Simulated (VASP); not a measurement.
# HfN (Fm-3m) in VASP: single point with PBEsol

Aim: the single point of HfN with PBEsol.

Everything below comes from runs of VASP 6.6.1. Logs are shortened: lines on timing, memory, paths and dates and some standing lists are left out, and cuts for length are marked.

## Step 1: The cell of the first run

The structure is cubic, space group Fm-3m (No. 225). Conventional cell: a = 4.502 Å, b = 4.502 Å, c = 4.502 Å, α = 90.00°, β = 90.00°, γ = 90.00°. Within 3.0 Å of Hf (site symmetry m-3m) lie 6 N at 2.25 Å. N (site symmetry m-3m) has 6 Hf at 2.25 Å within 3.0 Å.

## Step 2: Single point, PBEsol

Contents of INCAR:

```
SYSTEM = HfN
PREC = Accurate ; ENCUT = 600
EDIFF = 1E-6 ; ISMEAR = 0
SIGMA = 0.1 ; LREAL = .FALSE.
LASPH = .TRUE. ; NELM = 120
ALGO = Normal ; ISIF = 2
LWAVE = .FALSE. ; LCHARG = .FALSE.
GGA = PS ; NBANDS = 14
GGA_COMPAT = .FALSE.
```

Contents of KPOINTS:

```
Automatic mesh
0
G
  16 16 16
  0 0 0
```

Contents of POSCAR:

```
HfN
1.0
    0.0000000000      2.2508648572      2.2508648572
    2.2508648572      0.0000000000      2.2508648572
    2.2508648572      2.2508648572      0.0000000000
Hf N
1 1
Direct
    0.0000000000      0.0000000000      0.0000000000
    0.5000000000      0.5000000000      0.5000000000
```

Potentials or basis: VASP PAW PBE potentials, release 64 (Hf_pv, N).

The run is started by

```console
cat potpaw_PBE.64/Hf_pv/POTCAR potpaw_PBE.64/N/POTCAR > POTCAR
mpirun -np 1 vasp_std > vasp.out
```

OUTCAR:

```text
SYSTEM = HfN
   PREC = Accurate
   ENCUT = 600
   EDIFF = 1E-6
   ISMEAR = 0
   LREAL = .FALSE.
   LASPH = .TRUE.
   NELM = 120
   ISIF = 2
   GGA = PS

 ion  position               nearest neighbor table
   1  0.000  0.000  0.000-   2 2.25   2 2.25   2 2.25   2 2.25   2 2.25   2 2.25
   2  0.500  0.500  0.500-   1 2.25   1 2.25   1 2.25   1 2.25   1 2.25   1 2.25

  LATTYP: Found a face centered cubic cell.
 ALAT       =     4.5017297144

  Lattice vectors:

 A1 = (   0.0000000000,   2.2508648572,   2.2508648572)
 A2 = (   2.2508648572,   0.0000000000,   2.2508648572)
 A3 = (   2.2508648572,   2.2508648572,   0.0000000000)

Analysis of symmetry for initial positions (statically):
=====================================================================
 Subroutine PRICEL returns:
 Original cell was already a primitive cell.

 Routine SETGRP: Setting up the symmetry group for a
 face centered cubic supercell.

 Subroutine GETGRP returns: Found 48 space group operations
 (whereof 48 operations were pure point group operations)
 out of a pool of 48 trial point group operations.

The static configuration has the point symmetry O_h .

Analysis of symmetry for dynamics (positions and initial velocities):
=====================================================================
 Subroutine PRICEL returns:
 Original cell was already a primitive cell.

 Routine SETGRP: Setting up the symmetry group for a
 face centered cubic supercell.

 Subroutine GETGRP returns: Found 48 space group operations
 (whereof 48 operations were pure point group operations)
 out of a pool of 48 trial point group operations.

The dynamic configuration has the point symmetry O_h .

 Subroutine INISYM returns: Found 48 space group operations
 (whereof 48 operations are pure point group operations),
 and found     1 'primitive' translations

----------------------------------------------------------------------------------------

                                     Primitive cell

  volume of cell :      22.8075

  direct lattice vectors                    reciprocal lattice vectors
     0.000000000  2.250864857  2.250864857    -0.222136837  0.222136837  0.222136837
     2.250864857  0.000000000  2.250864857     0.222136837 -0.222136837  0.222136837
     2.250864857  2.250864857  0.000000000     0.222136837  0.222136837 -0.222136837

  length of vectors
     3.183203608  3.183203608  3.183203608     0.384752288  0.384752288  0.384752288

  position of ions in fractional coordinates (direct lattice)
     0.000000000  0.000000000  0.000000000
     0.500000000  0.500000000  0.500000000

  ion indices of the primitive-cell ions
   primitive index   ion index
                 1           1
                 2           2

----------------------------------------------------------------------------------------

 KPOINTS: Automatic mesh

Automatic generation of k-mesh.
 Grid dimensions read from file:
 generate k-points for:   16   16   16

 Generating k-lattice:

  Cartesian coordinates                     Fractional coordinates (reciprocal lattice)
    -0.013883552  0.013883552  0.013883552     0.062500000  0.000000000  0.000000000
     0.013883552 -0.013883552  0.013883552     0.000000000  0.062500000  0.000000000
     0.013883552  0.013883552 -0.013883552     0.000000000  0.000000000  0.062500000

  Length of vectors
     0.024047018  0.024047018  0.024047018

  Shift w.r.t. Gamma in fractional coordinates (k-lattice)
     0.000000000  0.000000000  0.000000000

 Subroutine IBZKPT returns following result:
 ===========================================

 Found    145 irreducible k-points:

 Following reciprocal coordinates:
            Coordinates               Weight
  0.000000  0.000000  0.000000      1.000000
  0.062500  0.000000  0.000000      8.000000
  0.125000  0.000000  0.000000      8.000000
  0.187500  0.000000  0.000000      8.000000
  0.250000  0.000000  0.000000      8.000000
  0.312500  0.000000  0.000000      8.000000
[... 16 lines left out ...]
 -0.125000  0.062500  0.000000     24.000000
 -0.062500  0.062500  0.000000     12.000000
 [... further k-points ...]
   k-points           NKPTS =    145   k-points in BZ     NKDIM =    145   number of bands    NBANDS=     14
   number of dos      NEDOS =    301   number of ions     NIONS =      2
   total plane-waves  NPLWV =  21952
   dimension x,y,z NGX =    28 NGY =   28 NGZ =   28
   dimension x,y,z NGXF=    56 NGYF=   56 NGZF=   56
   ions per type =               1   1
   NGX,Y,Z   is equivalent  to a cutoff of  14.62, 14.62, 14.62 a.u.
   NGXF,Y,Z  is equivalent  to a cutoff of  29.25, 29.25, 29.25 a.u.
 SYSTEM =  HfN
   PREC   = accura    normal or accurate (medium, high low for compatibility)
   ISTART =      0    job   : 0-new  1-cont  2-samecut
   ICHARG =      2    charge: 1-file 2-atom 10-const
   ISPIN  =      1    spin polarized calculation?
   LNONCOLLINEAR =      F non collinear calculations
   LSORBIT =      F    spin-orbit coupling
   LASPH  =      T    aspherical Exc in radial PAW
   ENCUT  =  600.0 eV  44.10 Ry    6.64 a.u.   6.36  6.36  6.36*2*pi/ulx,y,z
   NELM   =    120;   NELMIN=  2; NELMDL= -5     # of ELM steps
   EDIFF  = 0.1E-05   stopping-criterion for ELM
   LREAL  =      F    real-space projection
   EDIFFG = 0.1E-04   stopping-criterion for IOM
   NSW    =      0    number of steps for IOM
   IBRION =     -1    ionic relax: 0-MD 1-quasi-New 2-CG
   NFREE  =      0    steps in history (QN), initial steepest desc. (CG)
   ISIF   =      2    stress and relaxation
   ISYM   =      2    0-nonsym 1-usesym 2-fastsym
   POTIM  = 0.5000    time-step for ionic-motion
   TEBEG  =    0.0;   TEEND  =   0.0 temperature during run
   PSTRESS=    0.0 pullay stress
   NELECT =      15.0000    total number of electrons
   NUPDOWN=      -1.0000    fix difference up-down
   EMIN   =  10.00;   EMAX   =-10.00  energy-range for DOS
   EFERMI =   0.00;   METHOD = LEGACY
   ISMEAR =     0;   SIGMA  =   0.10  broadening in eV -4-tet -1-fermi 0-gaus
   EFERMI_NEDOS =   21; number of points for ismear=-14 and -15
   IALGO  =     38    algorithm
   IMIX   =      4    mixing-type and parameters
     AMIX     =   0.40;   BMIX     =  1.00
     AMIX_MAG =   1.60;   BMIX_MAG =  1.00
  volume/ion in A,a.u.               =      11.40        76.96
  Fermi-wavevector in a.u.,A,eV,Ry     =   1.423680  2.690366 27.577183  2.026866
  Thomas-Fermi vector in A             =   2.544252
   LORBIT       =      0    0 simple, 1 ext, 2 COOP (PROOUT), +10 PAW based schemes
   GGA     = PS    functional components
   LHFCALC =     F    Hartree Fock is set to
   AEXX    =    0.0000 exact exchange contribution
   IVDW    =     0    specifies the selected vdW correction
   LEPSILON=     F    determine dielectric tensor
   LRPA    =     F    only Hartree local field effects (RPA)
 non-spin polarized calculation
 Gauss-broadening in eV      SIGMA  =   0.10
  energy-cutoff  :      600.00
  volume of cell :       22.81
 maximum number of plane-waves:       778
 NGX is ok and might be reduce to    28

 number of electron      15.0000002 magnetization

 Free energy of the ion-electron system (eV)
  ---------------------------------------------------
  ext. energy  EPLUGINS =         0.00000000
  ---------------------------------------------------
  free energy    TOTEN  =       -22.99686404 eV

  energy without entropy =      -22.99391125  energy(sigma->0) =      -22.99538764

 E-fermi :   8.2869     XC(G=0): -12.9506

 val. band max:        8.2743929814   @ k =  -0.4375   0.3125   0.1250
 cond. band min:       8.2876658218   @ k =  -0.1250   0.0625   0.0000
 fundamental gap:      0.0132728404
 Fermi energy:         8.2868891777

 k-point     1 :       0.0000    0.0000    0.0000
  band No.  band energies     occupation
      1     -22.7232      2.00000
      2     -22.7232      2.00000
      3     -22.7232      2.00000
      4      -9.2077      2.00000
      5       5.2994      2.00000
      6       5.2994      2.00000
      7       5.2994      2.00000
      8       7.9173      2.00000
      9       7.9173      2.00000
     10       7.9173      2.00000
     11      10.2114      0.00000
     12      10.2646      0.00000
     13      10.2646      0.00000
     14      17.8596      0.00000

 k-point     2 :       0.0625    0.0000    0.0000
  band No.  band energies     occupation
      1     -22.7659      2.00000
      2     -22.7267      2.00000
      3     -22.7267      2.00000
      4      -9.1136      2.00000
      5       4.8847      2.00000
      6       5.0554      2.00000
      7       5.0554      2.00000
      8       8.0363      1.99961
      9       8.0558      1.99892
     10       8.0558      1.99892
     11      10.5038      0.00000
     12      10.5787      0.00000
     13      10.5787      0.00000
     14      18.1729      0.00000

 k-point     3 :       0.1250    0.0000    0.0000
  band No.  band energies     occupation
      1     -22.8852      2.00000
      2     -22.7366      2.00000
      3     -22.7366      2.00000
      4      -8.8435      2.00000
      5       3.9586      2.00000
      6       4.4930      2.00000
      7       4.4930      2.00000
      8       8.2392      1.50000
      9       8.4179      0.06401
     10       8.4179      0.06401
     11      11.2472      0.00000
     12      11.3933      0.00000
     13      11.3933      0.00000
     14      19.0445      0.00000
[... 324 lines left out ...]
 k-point    23 :      -0.1250    0.0625    0.0000
  band No.  band energies     occupation
      1     -22.9543      2.00000
      2     -22.7728      2.00000
      3     -22.7311      2.00000
      4      -8.6514      2.00000
      5       3.3538      2.00000
      6       4.0129      2.00000
      7       4.4615      2.00000
      8       8.2877      0.99124
      9       8.3898      0.14549
     10       9.1299      0.00000
     11      10.8525      0.00000
     12      12.1653      0.00000
     13      12.3754      0.00000
     14      19.6579      0.00000

 k-point    24 :      -0.0625    0.0625    0.0000
  band No.  band energies     occupation
      1     -22.8249      2.00000
      2     -22.7485      2.00000
      3     -22.7251      2.00000
      4      -8.9629      2.00000
      5       4.2625      2.00000
      6       4.6145      2.00000
      7       4.9352      2.00000
      8       8.0932      1.99383
      9       8.0944      1.99351
     10       8.5471      0.00023
     11      10.4011      0.00000
     12      11.2224      0.00000
     13      11.3285      0.00000
     14      18.6698      0.00000

 [... further k-points ...]

------------------------ aborting loop because EDIFF is reached ----------------------------------------

  FORCE on cell =-STRESS in cart. coord.  units (eV):
  Direction    XX          YY          ZZ          XY          YZ          ZX
  --------------------------------------------------------------------------------------
  -------------------------------------------------------------------------------------
  Total       -0.3313109     -0.3313109     -0.3313109      0.0000000      0.0000000      0.0000000
  in kB      -23.2738375    -23.2738375    -23.2738375      0.0000000      0.0000000      0.0000000
  external PRESSURE =     -23.2738375 kB  Pullay stress =       0.0000000 kB

 VOLUME and BASIS-vectors are now :
 -----------------------------------------------------------------------------
  energy-cutoff  :      600.00
  volume of cell :       22.81
      direct lattice vectors                 reciprocal lattice vectors
     0.000000000  2.250864857  2.250864857    -0.222136837  0.222136837  0.222136837
     2.250864857  0.000000000  2.250864857     0.222136837 -0.222136837  0.222136837
     2.250864857  2.250864857  0.000000000     0.222136837  0.222136837 -0.222136837

 POSITION                                       TOTAL-FORCE (eV/Angst)
 -----------------------------------------------------------------------------------
      0.00000      0.00000      0.00000         0.000000     -0.000000     -0.000000
      2.25086      2.25086      2.25086        -0.000000      0.000000      0.000000
 -----------------------------------------------------------------------------------
    total drift:                                0.000000      0.000000      0.000000

  FREE ENERGIE OF THE ION-ELECTRON SYSTEM (eV)
  ---------------------------------------------------
  free  energy   TOTEN  =       -22.9968640377 eV

  energy  without entropy=      -22.9939112522  energy(sigma->0) =      -22.99538764
```

Run time: 49 s. Hardware: 1 thread of Intel Xeon 8481C, shared host; peak memory 0.21 GiB.

Results:

```yaml
Free_energy: -22.9969 eV
Pressure: -2.3 GPa
Band_gap_on_the_k_mesh: zero (an odd number of electrons rules out a gap without spin polarisation)
```

Caveat: the PAW data sets were made with another functional, which shifts forces and pressure a little; spin-orbit coupling is left out, which moves the levels of the heavy elements; an odd number of electrons without spin polarisation forces a metal; a magnetic or distorted state may lie lower.
